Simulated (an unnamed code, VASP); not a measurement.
## One calculation of GaN, two programs

```
CELL_PARAMETERS angstrom
0.00000 2.22760 2.22760
2.22760 0.00000 2.22760
2.22760 2.22760 0.00000
ATOMIC_POSITIONS crystal
Ga 0.00000 0.00000 0.00000
N 0.25000 0.25000 0.25000
```

Alike in both runs: functional LDA; k mesh 10 × 10 × 10; occupations gaussian, width 0.02 eV; no spin polarisation.

The unnamed code relaxed the structure, and its values are those at the end. VASP's run is a single point on that final structure, the one shown.

|  | VASP | unnamed code |
| --- | --- | --- |
| version | VASP 6.6.1 | unnamed code |
| potentials or method | VASP PAW LDA potentials, release 64 (Ga_d, N_h) | scalar-relativistic, plane waves, PAW |
| plane-wave cutoff (eV) | 1330 | 420 |
| valence electrons in the cell | 18 | 18 |

The unnamed code gave:

```
gap on the k mesh at the Fermi level (eV) : 1.96
least direct gap on the mesh (eV)         : 1.96
pressure (GPa)                            : 0.0
```

Estimate VASP's values.

gap on the k mesh at the Fermi level (eV): 1.97; least direct gap on the mesh (eV): 1.97; pressure (GPa): 1.0.

The unnamed code warns that its potentials were made for another functional, while VASP's fit it. LDA's correlation is that of Perdew and Zunger in VASP and of Perdew and Wang (1992) in the unnamed code.

Cost of the runs:

- unnamed code: 7.2 s of wall time on 2 threads of an AMD EPYC 7R43 (Zen 3), started by `dft run input.yaml --threads 2 --pin off --max-ram 6144MiB --backend cpu --events-out ev --progress --plain --runs-dir out`.

Each run was timed once on a host shared with other jobs, which can slow it. The unnamed code's time covers its whole relaxation, of 7 steps. The unnamed code was a development build.
